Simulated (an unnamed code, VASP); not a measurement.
One calculation of NaTaO, two programs

INCAR

```
SYSTEM = NaTaO
  ALGO = Normal
  EDIFF = 1E-7
  EDIFFG = -0.08
  ENCUT = 1130
  GGA = PE
  GGA_COMPAT = .FALSE.
  IBRION = 2
  ISIF = 3
  ISMEAR = 0
  LASPH = .TRUE.
  LCHARG = .FALSE.
  LREAL = .FALSE.
  LWAVE = .FALSE.
  NELM = 120
  NELMIN = 4
  NSW = 36
  PREC = Accurate
  SIGMA = 0.2
```

File KPOINTS:

```
k-points
0
G
  6 6 5
  0 0 0
```

File POSCAR:

```
NaTaO
1.0
    3.7174130700      0.0000000000      0.0000000000
   -1.8587065300      3.2193741500      0.0000000000
    0.0000000000      0.0000000000      4.0209996200
Na Ta O
1 1 1
Direct
    0.0000000000      0.0000000000      0.0000000000
    0.6666666700      0.3333333300      0.5000000000
    0.3333333300      0.6666666700      0.5000000000
```

Input for the unnamed code:

```yaml
crystal:
  lattice:
    - [3.71741307, 0.0, 0.0]
    - [-1.85870653, 3.21937415, 0.0]
    - [0.0, 0.0, 4.02099962]
  atoms:
    - { symbol: Na, position: [0.0, 0.0, 0.0] }
    - { symbol: Ta, position: [0.66666667, 0.33333333, 0.5] }
    - { symbol: O, position: [0.33333333, 0.66666667, 0.5] }
basis:
  ecutwfc: 420
kpoints:
  mp_grid: { grid: [6, 6, 5] }
hamiltonian:
  xc: pbe
scf:
  occupations: { method: gaussian, width: 0.2 }
  lower_state_search: "off"
output:
  forces: true
  stress: true
  eigenvalues: true
relax:
  adjacent_minimum: "off"
  f_tol: 0.08
  max_steps: 16
  cell: { stress_tol: 0.8 }
```

Change from the starting cell: species swapped into the EuGaSi type (P-6m2, No. 187).

Alike in both runs: task relaxation of cell and atoms; functional PBE; k mesh 6 × 6 × 5; occupations gaussian, width 0.2 eV; no spin polarisation.

|  | VASP | unnamed code |
| --- | --- | --- |
| version | VASP 6.6.1 | unnamed code |
| potentials or method | VASP PAW PBE potentials, release 64 (Na_sv, Ta_sv_GW, O) | scalar-relativistic, plane waves, PAW |
| plane-wave cutoff (eV) | 1130 | 420 |
| valence electrons in the cell | 28 | 28 |

```csv
,VASP,unnamed code,unnamed code less VASP
"gap on the k mesh at the Fermi level, each at its own relaxed structure (eV)",none,none,-
relaxed volume (Å³/atom),19.54,19.96,+0.418
relaxed length of the cell vector where the two differ most in proportion (Å),5.698,5.826,+0.1285
```

A gap of «none» marks a metal or a gap that the smearing closes.

Spin-orbit coupling is off throughout. Noted on VASP's run: the volume moved by over 15 %.

How long it took:

|  | unnamed code | VASP |
| --- | --- | --- |
| wall time | 33 s | not given |
| run on | 1 thread | 1 core |
| processor | Arm Neoverse V1 | Intel Xeon Platinum 8488C (Sapphire Rapids) |
| launch command | `dft run input.yaml --threads 1 --pin off --max-ram 2560MiB --backend cpu --events-out ev --progress --plain --runs-dir out` | `mpirun -np 1 vasp_std > vasp.out` |

Each run was timed once on a shared host, so it is rough. The unnamed code's time covers its whole relaxation, of 14 steps. The unnamed code was a development build. These times show the scale of the cost.
